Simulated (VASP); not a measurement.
A run of VASP 6.6.1:

The input INCAR:

```
SYSTEM = MoPt3
PREC = Accurate ; ENCUT = 500
EDIFF = 1E-6 ; ISMEAR = 0
SIGMA = 0.1 ; LREAL = .False.
LASPH = .True. ; NELM = 200
ALGO = Normal ; ISIF = 2
LWAVE = .False. ; LCHARG = .True.
ISPIN = 2 ; MAGMOM = 1 0 0 0
LORBIT = 11 ; LMAXMIX = 4
GGA = PS ; LELF = .True.
LVHAR = .True. ; NBANDS = 34
GGA_COMPAT = .False.
```

KPOINTS

```
regular mesh
0
Gamma
  10 10 10
  0 0 0
```

The input POSCAR:

```
MoPt3
1.0
    3.9257370961      0.0000000000      0.0000000000
    0.0000000000      3.9257370961      0.0000000000
    0.0000000000      0.0000000000      3.9257370961
Mo Pt
1 3
Direct
    0.0000000000      0.0000000000      0.0000000000
    0.5000000000      0.5000000000      0.0000000000
    0.5000000000      0.0000000000      0.5000000000
    0.0000000000      0.5000000000      0.5000000000
```

Potentials or basis: VASP PAW PBE potentials, release 64 (Mo_sv, Pt).

Command:

```console
$ cat potpaw_PBE.64/Mo_sv/POTCAR potpaw_PBE.64/Pt/POTCAR > POTCAR
$ mpirun -np 1 vasp_std > vasp.out
```

Hardware: 1 thread of Oxide Virtual Turin-like Processor, on a shared host.

**Question.** How long does it take, and how much memory?

**Answer.** Wall time 4.1 min on 1 thread of Oxide Virtual Turin-like Processor, on a shared host, peak memory 0.26 GiB. Counts: scf iterations 16, k points 56.
